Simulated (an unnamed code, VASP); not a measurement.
**One calculation of Si3O2, two programs**

The input INCAR:

```
SYSTEM = Si3O2
PREC     = Accurate       ! precision mode
ENCUT    = 600            ! plane-wave cutoff, eV
EDIFF    = 1E-7           ! SCF threshold, eV
ISMEAR   = 0              ! smearing method
SIGMA    = 0.1            ! smearing width, eV
LREAL    = .FALSE.        ! projectors in reciprocal space
LASPH    = .TRUE.         ! aspherical terms in the spheres
NELM     = 120            ! most SCF steps
ALGO     = Normal         ! electronic algorithm
ISIF     = 3              ! what is computed and relaxed
LWAVE    = .FALSE.        ! write WAVECAR
LCHARG   = .FALSE.        ! write CHGCAR
GGA      = PE             ! functional
IBRION   = 2              ! ionic algorithm
NSW      = 90             ! ionic steps
EDIFFG   = -0.04          ! ionic threshold
GGA_COMPAT= .FALSE.      
NELMIN   = 4
```

KPOINTS

```
Automatic mesh
0
G
  6 6 4
  0 0 0
```

POSCAR

```
Si3O2
1.0
    3.5134382454      0.0000000000      0.0000000000
   -1.7567191227      3.0427267751      0.0000000000
    0.0000000000      0.0000000000      5.4663391990
Si O
3 2
Direct
    0.0000000000      0.0000000000      0.0000000000
    0.3333333333      0.6666666667      0.6450000000
    0.6666666667      0.3333333333      0.3550000000
    0.3333333333      0.6666666667      0.2450000000
    0.6666666667      0.3333333333      0.7550000000
```

Input for the unnamed code:

```yaml
crystal:
  lattice:
    - [3.5134382454, 0.0, 0.0]
    - [-1.7567191227, 3.0427267751, 0.0]
    - [0.0, 0.0, 5.466339199]
  atoms:
    - { symbol: Si, position: [0.0, 0.0, 0.0] }
    - { symbol: Si, position: [0.3333333333, 0.6666666667, 0.645] }
    - { symbol: Si, position: [0.6666666667, 0.3333333333, 0.355] }
    - { symbol: O, position: [0.3333333333, 0.6666666667, 0.245] }
    - { symbol: O, position: [0.6666666667, 0.3333333333, 0.755] }
basis:
  ecutwfc: 420
kpoints:
  mp_grid: { grid: [6, 6, 4] }
hamiltonian:
  xc: pbe
scf:
  occupations: { method: gaussian, width: 0.1 }
  lower_state_search: "off"
output:
  forces: true
  stress: true
  eigenvalues: true
relax:
  adjacent_minimum: "off"
  f_tol: 0.04
  max_steps: 70
  cell: { stress_tol: 0.4 }
```

Alike in both runs: task relaxation of cell and atoms; functional PBE; k mesh 6 × 6 × 4; occupations gaussian, width 0.1 eV; no spin polarisation.

|  | VASP | unnamed code |
| --- | --- | --- |
| version | VASP 6.6.1 | unnamed code |
| potentials or method | VASP PAW PBE potentials, release 64 (Si, O) | scalar-relativistic, plane waves, PAW |
| plane-wave cutoff (eV) | 600 | 420 |
| valence electrons in the cell | 24 | 24 |

|  | VASP | unnamed code | unnamed code less VASP |
| --- | --- | --- | --- |
| gap on the k mesh at the Fermi level, each at its own relaxed structure (eV) | none | none | - |
| relaxed volume (Å³/atom) | 11.23 | 15.14 | +3.914 |
| relaxed length of the cell vector where the two differ most in proportion (Å) | 8.722 | 11.922 | +3.1992 |

A gap of «none» marks a metal or a gap that the smearing closes. One of these differences is far larger than is usual between the two programs; its cause wasn't traced.

How long it took:

- unnamed code: 122 s of wall time on 1 thread of an Intel Xeon Platinum 8259CL (Skylake/Cascade Lake), started by `dft run input.yaml --threads 1 --pin off --max-ram 2560MiB --backend cpu --events-out ev --progress --plain --runs-dir out`.

Each run was timed once on a host shared with other jobs, which can slow it. The unnamed code's time covers its whole relaxation, of 38 steps. The unnamed code was a development build.
